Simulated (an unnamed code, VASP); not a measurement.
## Two plane-wave programs on Sc

The input INCAR:

```
PREC = Accurate ; ENCUT = 520
EDIFF = 1E-6 ; ISMEAR = -1
SIGMA = 0.08 ; LREAL = False
LASPH = True ; NELM = 60
ALGO = Normal ; ISIF = 2
LWAVE = False ; LCHARG = False
GGA = PE ; NBANDS = 18
```

File KPOINTS:

```
regular mesh
0
Gamma
  12 12 12
```

File POSCAR:

```
Sc
1.0
    0.0000000000      3.1774730240      3.1774730240
    3.1774730240      0.0000000000      3.1774730240
    3.1774730240      3.1774730240      0.0000000000
Sc
2
Direct
   -0.1250000000     -0.1250000000     -0.1250000000
    0.1250000000      0.1250000000      0.1250000000
```

Input for the unnamed code:

```yaml
crystal:
  lattice:
    - [0.0, 3.177473024, 3.177473024]
    - [3.177473024, 0.0, 3.177473024]
    - [3.177473024, 3.177473024, 0.0]
  atoms:
    - { symbol: Sc, position: [-0.125, -0.125, -0.125] }
    - { symbol: Sc, position: [0.125, 0.125, 0.125] }
kpoints:
  mp_grid: { grid: [12, 12, 12] }
scf:
  occupations: { method: fermi_dirac, width: 0.08 }
hamiltonian:
  xc: pbe
  pseudopotentials: { kind: paw }
output:
  forces: true
  stress: true
  eigenvalues: true
  populations: true
```

Change from the starting cell: volume scaled by 0.92, PAW files.

Alike in both runs: task single point; functional PBE; k mesh 12 × 12 × 12; occupations fermi-dirac, width 0.08 eV; no spin polarisation.

```csv
,VASP,unnamed code
version,VASP 6.6.1,unnamed code
potentials or method,"VASP PAW PBE potentials, release 64 (Sc_sv)","PAW with the unnamed code's default frozen-core files, scalar-relativistic"
plane-wave cutoff (eV),520,420
valence electrons in the cell,22,22
```

```tsv
	VASP	unnamed code	unnamed code less VASP
pressure (GPa)	0.9	0.9	-0.02
```

With one functional, cell and mesh, what is left measures potentials, basis and numerics.

Time and hardware:

- unnamed code: 2.7 s of wall time on 1 thread of an Intel Xeon 6975P-C (Granite Rapids), started by `dft run input.yaml --threads 1 --pin off --max-ram 2048MiB --backend cpu --events-out ev --progress --plain --runs-dir out`.

Each run was timed once on a shared host, so it is rough. A run may also have computed things that aren't shown. The unnamed code was a development build.
